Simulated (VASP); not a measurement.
# AgCl (Fm-3m) in VASP: notebook

The runs below take AgCl through relaxation of cell and atoms, with LDA.

All numbers are computed with VASP 6.6.1; they aren't measurements. Logs are shortened: lines on timing, memory, paths and dates and some standing lists are left out, and cuts for length are marked.

**1. The cell of the first run**

It takes space group Fm-3m (No. 225, cubic). The conventional cell has a = 5.546 Å, b = 5.546 Å, c = 5.546 Å, α = 90.00°, β = 90.00°, γ = 90.00°. Within 3.7 Å of Ag (site symmetry m-3m) lie 6 Cl at 2.77 Å. Cl (site symmetry m-3m) has 6 Ag at 2.77 Å within 3.7 Å.

**2. Relaxation of cell and atoms, LDA**

File INCAR:

```
SYSTEM = AgCl
ALGO = Normal ; EDIFF = 1E-7
EDIFFG = -0.005 ; ENCUT = 500
GGA = CA ; GGA_COMPAT = .FALSE.
IBRION = 2 ; ISIF = 3
ISMEAR = 0 ; LASPH = .TRUE.
LCHARG = .FALSE. ; LREAL = .FALSE.
LWAVE = .FALSE. ; NELM = 120
NELMIN = 4 ; NSW = 100
PREC = Accurate ; SIGMA = 0.02
```

File KPOINTS:

```
k-points
0
G
  8 8 8
  0 0 0
```

File POSCAR:

```
AgCl
1.0
    0.0000000000      2.7731500000      2.7731500000
    2.7731500000      0.0000000000      2.7731500000
    2.7731500000      2.7731500000      0.0000000000
Ag Cl
1 1
Direct
    0.5000000000      0.5000000000      0.5000000000
    0.0000000000      0.0000000000      0.0000000000
```

Potentials or basis: VASP PAW LDA potentials, release 64 (Ag, Cl).

Run with:

```bash
> cat potpaw_LDA.64/Ag/POTCAR potpaw_LDA.64/Cl/POTCAR > POTCAR
> mpirun -np 1 vasp_std > vasp.out
```

OUTCAR:

```text
SYSTEM = AgCl
   EDIFF = 1E-7
   EDIFFG = -0.005
   ENCUT = 500
   GGA = CA
   IBRION = 2
   ISIF = 3
   ISMEAR = 0
   LASPH = .TRUE.
   LREAL = .FALSE.
   NELM = 120
   NELMIN = 4
   NSW = 100
   PREC = Accurate

 ion  position               nearest neighbor table
   1  0.500  0.500  0.500-   2 2.77   2 2.77   2 2.77   2 2.77   2 2.77   2 2.77
   2  0.000  0.000  0.000-   1 2.77   1 2.77   1 2.77   1 2.77   1 2.77   1 2.77

  LATTYP: Found a face centered cubic cell.
 ALAT       =     5.5463000000

  Lattice vectors:

 A1 = (   0.0000000000,   2.7731500000,   2.7731500000)
 A2 = (   2.7731500000,   0.0000000000,   2.7731500000)
 A3 = (   2.7731500000,   2.7731500000,   0.0000000000)

Analysis of symmetry for initial positions (statically):
=====================================================================
 Subroutine PRICEL returns:
 Original cell was already a primitive cell.

 Routine SETGRP: Setting up the symmetry group for a
 face centered cubic supercell.

 Subroutine GETGRP returns: Found 48 space group operations
 (whereof 48 operations were pure point group operations)
 out of a pool of 48 trial point group operations.

The static configuration has the point symmetry O_h .

Analysis of symmetry for dynamics (positions and initial velocities):
=====================================================================
 Subroutine PRICEL returns:
 Original cell was already a primitive cell.

 Routine SETGRP: Setting up the symmetry group for a
 face centered cubic supercell.

 Subroutine GETGRP returns: Found 48 space group operations
 (whereof 48 operations were pure point group operations)
 out of a pool of 48 trial point group operations.

The dynamic configuration has the point symmetry O_h .

 Subroutine INISYM returns: Found 48 space group operations
 (whereof 48 operations are pure point group operations),
 and found     1 'primitive' translations

----------------------------------------------------------------------------------------

                                     Primitive cell

  volume of cell :      42.6530

  direct lattice vectors                    reciprocal lattice vectors
     0.000000000  2.773150000  2.773150000    -0.180300380  0.180300380  0.180300380
     2.773150000  0.000000000  2.773150000     0.180300380 -0.180300380  0.180300380
     2.773150000  2.773150000  0.000000000     0.180300380  0.180300380 -0.180300380

  length of vectors
     3.921826340  3.921826340  3.921826340     0.312289420  0.312289420  0.312289420

  position of ions in fractional coordinates (direct lattice)
     0.500000000  0.500000000  0.500000000
     0.000000000  0.000000000  0.000000000

  ion indices of the primitive-cell ions
   primitive index   ion index
                 1           1
                 2           2

----------------------------------------------------------------------------------------

 KPOINTS: k-points
[... 68 lines left out ...]
   EDIFF  = 0.1E-06   stopping-criterion for ELM
   LREAL  =      F    real-space projection
   EDIFFG = -.5E-02   stopping-criterion for IOM
   NSW    =    100    number of steps for IOM
   IBRION =      2    ionic relax: 0-MD 1-quasi-New 2-CG
   NFREE  =      1    steps in history (QN), initial steepest desc. (CG)
   ISIF   =      3    stress and relaxation
   ISYM   =      2    0-nonsym 1-usesym 2-fastsym
   POTIM  = 0.5000    time-step for ionic-motion
   TEBEG  =    0.0;   TEEND  =   0.0 temperature during run
   PSTRESS=    0.0 pullay stress
   NELECT =      18.0000    total number of electrons
   NUPDOWN=      -1.0000    fix difference up-down
   EMIN   =  10.00;   EMAX   =-10.00  energy-range for DOS
   EFERMI =   0.00;   METHOD = LEGACY
   ISMEAR =     0;   SIGMA  =   0.02  broadening in eV -4-tet -1-fermi 0-gaus
   EFERMI_NEDOS =   21; number of points for ismear=-14 and -15
   IALGO  =     38    algorithm
   IMIX   =      4    mixing-type and parameters
     AMIX     =   0.40;   BMIX     =  1.00
     AMIX_MAG =   1.60;   BMIX_MAG =  1.00
  volume/ion in A,a.u.               =      21.33       143.92
  Fermi-wavevector in a.u.,A,eV,Ry     =   1.227955  2.320498 20.515850  1.507872
  Thomas-Fermi vector in A             =   2.362898
   LORBIT       =      0    0 simple, 1 ext, 2 COOP (PROOUT), +10 PAW based schemes
   GGA     = CA    functional components
   LHFCALC =     F    Hartree Fock is set to
   AEXX    =    0.0000 exact exchange contribution
   IVDW    =     0    specifies the selected vdW correction
   LEPSILON=     F    determine dielectric tensor
   LRPA    =     F    only Hartree local field effects (RPA)
 conjugate gradient relaxation of ions
 non-spin polarized calculation
 Gauss-broadening in eV      SIGMA  =   0.02
  energy-cutoff  :      500.00
  volume of cell :       42.65
 maximum number of plane-waves:      1106
 NGX is ok and might be reduce to    30

--------------------------------------- Ionic step        1  -------------------------------------------

 number of electron      18.0000005 magnetization

 Free energy of the ion-electron system (eV)
  ---------------------------------------------------
  ext. energy  EPLUGINS =         0.00000000
  ---------------------------------------------------
  free energy    TOTEN  =        -6.71205922 eV

  energy without entropy =       -6.71205922  energy(sigma->0) =       -6.71205922

 E-fermi :   3.7005     XC(G=0): -10.4399

 val. band max:        3.5778615180   @ k =   0.5000   0.0000   0.0000
 cond. band min:       4.2197812142   @ k =   0.0000   0.0000   0.0000
 fundamental gap:      0.6419196961
 Fermi energy:         3.7005121423

 k-point     1 :       0.0000    0.0000    0.0000
  band No.  band energies     occupation
      1     -11.4689      2.00000
      2       1.0568      2.00000
      3       1.0568      2.00000
      4       1.0568      2.00000
      5       1.0950      2.00000
      6       1.0950      2.00000
      7       1.2745      2.00000
      8       1.2745      2.00000
      9       1.2745      2.00000
     10       4.2198      0.00000
     11      14.3176      0.00000
     12      14.3176      0.00000
     13      14.3176      0.00000
[... 439 lines left out ...]
--------------------------------------- Ionic step        3  -------------------------------------------

 number of electron      17.9999997 magnetization

 Free energy of the ion-electron system (eV)
  ---------------------------------------------------
  ext. energy  EPLUGINS =         0.00000000
  ---------------------------------------------------
  free energy    TOTEN  =        -6.79505008 eV

  energy without entropy =       -6.79505008  energy(sigma->0) =       -6.79505008

 E-fermi :   5.1393     XC(G=0): -10.9787

 val. band max:        5.0129652452   @ k =   0.5000   0.0000   0.0000
 cond. band min:       5.6679082372   @ k =   0.0000   0.0000   0.0000
 fundamental gap:      0.6549429920
 Fermi energy:         5.1392749752

 k-point     1 :       0.0000    0.0000    0.0000
  band No.  band energies     occupation
      1     -10.7961      2.00000
      2       2.0056      2.00000
      3       2.0056      2.00000
      4       2.0056      2.00000
      5       2.0525      2.00000
      6       2.0525      2.00000
      7       2.2579      2.00000
      8       2.2579      2.00000
      9       2.2579      2.00000
     10       5.6679      0.00000
     11      15.7230      0.00000
     12      15.7230      0.00000
     13      15.7230      0.00000
[... 397 lines left out ...]
  FREE ENERGIE OF THE ION-ELECTRON SYSTEM (eV)
  ---------------------------------------------------
  free  energy   TOTEN  =        -6.7950500787 eV

  energy  without entropy=       -6.7950500787  energy(sigma->0) =       -6.79505008

 reached required accuracy - stopping structural energy minimisation
```

OSZICAR:

```text
N       E                     dE             d eps       ncg     rms          rms(c)
DAV:   1     0.944966518212E+02    0.94497E+02   -0.84870E+03   754   0.121E+03
DAV:   2    -0.293018709935E+01   -0.97427E+02   -0.90786E+02   914   0.245E+02
DAV:   3    -0.684547447671E+01   -0.39153E+01   -0.38891E+01   869   0.508E+01
[... 23 lines left out ...]
DAV:   3    -0.679506689670E+01    0.16152E-03   -0.48405E-04   769   0.181E-01    0.825E-02
DAV:   4    -0.679505165558E+01    0.15241E-04   -0.19667E-05   809   0.423E-02    0.256E-02
DAV:   5    -0.679505018357E+01    0.14720E-05   -0.42083E-06   879   0.342E-02    0.363E-03
DAV:   6    -0.679505008181E+01    0.10176E-06   -0.13012E-06   759   0.153E-02    0.116E-03
DAV:   7    -0.679505007870E+01    0.31080E-08   -0.56624E-08   377   0.268E-03
   3 F= -.67950501E+01 E0= -.67950501E+01  d E =-.829909E-01
```

Wall time 42 s (1 thread of Intel Xeon 8259CL, shared host); peak memory 0.13 GiB.

Results:

```yaml
Free_energy: -6.7951 eV
Relaxed_volume: 19.19 Å³/atom
Relaxed_cell: a = 3.786 Å, b = 3.786 Å, c = 3.786 Å, α = 60.00°, β = 60.00°, γ = 60.00°
Space_group_after_relaxing_to_0.1_Å: Fm-3m (No. 225)
Energy_gained_by_relaxing: 41.5 meV/atom
Ionic_steps: 3
Pressure_after_relaxing: 0.0 GPa
Band_gap_on_the_k_mesh: 0.65 eV (least direct gap 3.37 eV)
```

Step by step:
```csv
step,energy change (eV),largest force (eV/Å),pressure (GPa),volume (Å³)
1,0.0000,0.0000,-5.58,42.65
2,-0.0829,0.0000,0.28,38.23
3,-0.0830,0.0000,0.00,38.38
```

Final structure:
```xyz
2
Lattice="0.0000 2.6773 2.6773 2.6773 0.0000 2.6773 2.6773 2.6773 0.0000" Properties=species:S:1:pos:R:3 pbc="T T T"
Ag    2.6773    2.6773    2.6773
Cl    0.0000    0.0000    0.0000
```

Caveat: semilocal functionals underestimate gaps, and a narrow one can read as zero. A k mesh can miss the band edges.

**3. Relaxation of cell and atoms, LDA**

This run uses another cell than the first one, of 19.19 Å³/atom.

File INCAR:

```
  PREC = Accurate
  ENCUT = 500
  EDIFF = 1E-7
  ISMEAR = 0
  SIGMA = 0.02
  LREAL = False
  LASPH = True
  NELM = 120
  ALGO = Normal
  ISIF = 3
  LWAVE = False
  LCHARG = False
  GGA = CA
  IBRION = 2
  NSW = 100
  EDIFFG = -0.005
  GGA_COMPAT = False
  NELMIN = 4
```

File KPOINTS:

```
regular mesh
0
Gamma
  10 10 10
```

File POSCAR:

```
AgCl
1.0
    0.0000000000      2.6773114500      2.6773114500
    2.6773114500      0.0000000000      2.6773114500
    2.6773114500      2.6773114500      0.0000000000
Ag Cl
1 1
Direct
    0.5000000000      0.5000000000      0.5000000000
    0.0000000000      0.0000000000      0.0000000000
```

Potentials or basis: VASP PAW LDA potentials, release 64 (Ag, Cl).

Run with:

```bash
> cat potpaw_LDA.64/Ag/POTCAR potpaw_LDA.64/Cl/POTCAR > POTCAR
> mpirun -np 1 vasp_std > vasp.out
```

Run time: 20 s. Hardware: 1 thread of Intel Xeon 8259CL, shared host; peak memory 0.12 GiB.

It converged, with:

```yaml
Free_energy: -6.7931 eV
Pressure_after_relaxing: 0.0 GPa
Band_gap_on_the_k_mesh: 0.65 eV (least direct gap 3.30 eV)
```

Final structure:
```
Ag Cl
1.0
     0.00000    2.67731    2.67731
     2.67731    0.00000    2.67731
     2.67731    2.67731    0.00000
Ag Cl
1 1
Direct
  0.50000 0.50000 0.50000
  0.00000 0.00000 0.00000
```

Levels at points of the mesh, in eV from the valence-band top:
| k point | band 5 | band 6 | band 7 | band 8 | band 9 | band 10 | band 11 | band 12 | band 13 |
| --- | --- | --- | --- | --- | --- | --- | --- | --- | --- |
| (0.00, 0.00, 0.00) | -2.96 | -2.96 | -2.76 | -2.76 | -2.76 | 0.65 | 10.71 | 10.71 | 10.71 |
| (0.50, 0.00, 0.00) | -2.52 | -2.52 | -2.13 | 0.00 | 0.00 | 3.67 | 6.95 | 7.24 | 7.24 |
| (0.50, 0.50, 0.00) | -3.45 | -2.71 | -2.36 | -2.36 | -2.19 | 1.94 | 7.71 | 8.75 | 11.79 |

Caveat: the relaxation stopped at its first step, so nothing moved; semilocal functionals underestimate gaps, and a narrow one can read as zero. As with any semilocal functional, this LDA gap is likely too small.
